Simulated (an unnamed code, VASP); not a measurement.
## MoSe in VASP and in the unnamed code

```
CELL_PARAMETERS angstrom
0.00000 3.12007 3.12007
3.12007 0.00000 3.12007
3.12007 3.12007 0.00000
ATOMIC_POSITIONS crystal
Mo 0.00000 0.00000 0.00000
Se 0.25000 0.25000 0.25000
```

Alike in both runs: functional PBE; k mesh 6 × 6 × 6; occupations gaussian, width 0.1 eV; collinear spin; Hubbard terms Mo d U = 4.38 eV.

The unnamed code relaxed the structure, and its values are those at the end. VASP's run is a single point on that final structure, the one shown.

|  | VASP | unnamed code |
| --- | --- | --- |
| version | VASP 6.6.1 | unnamed code |
| potentials or method | VASP PAW PBE potentials, release 64 (Mo_sv, Se) | scalar-relativistic, plane waves, PAW |
| plane-wave cutoff (eV) | 520 | 420 |
| valence electrons in the cell | 20 | 30 |

The unnamed code gave:

| Property | Result |
| --- | --- |
| gap on the k mesh at the Fermi level (eV) | none |
| pressure (GPa) | 0.1 |
| net moment per atom (μB) | 2.00 |
| size of the moment on the site where the two differ most (μB) | 3.19 |

Q: What did VASP give for the same quantities?

A: gap on the k mesh at the Fermi level (eV): none; pressure (GPa): -0.8; net moment per atom (μB): 2.00; size of the moment on the site where the two differ most (μB): 3.62.

Site moments also hang on the region over which each program counts them. The programs project onto different local orbitals, so the same U acts differently, and such runs can settle in different states. A gap of «none» marks a metal or a gap that the smearing closes. VASP's potentials hold 20 valence electrons a cell and the unnamed code's 30, so a difference there can come from the potentials and not from the codes. The unnamed code's warnings: filled band counts differ across k points.

Cost of the runs:

|  | VASP | unnamed code |
| --- | --- | --- |
| wall time | not given | 41 s |
| run on | 1 core | 1 thread |
| processor | Intel Xeon 6975P-C (Granite Rapids) | Intel Xeon Platinum 8375C (Ice Lake) |
| launch command | `mpirun -np 1 vasp_std > vasp.out` | `dft run input.yaml --threads 1 --pin off --max-ram 2560MiB --backend cpu --events-out ev --progress --plain --runs-dir out` |

Each time is that of a single run on a host shared with other jobs, which can slow it. The unnamed code's time covers its whole relaxation, of 8 steps. The unnamed code was a development build.
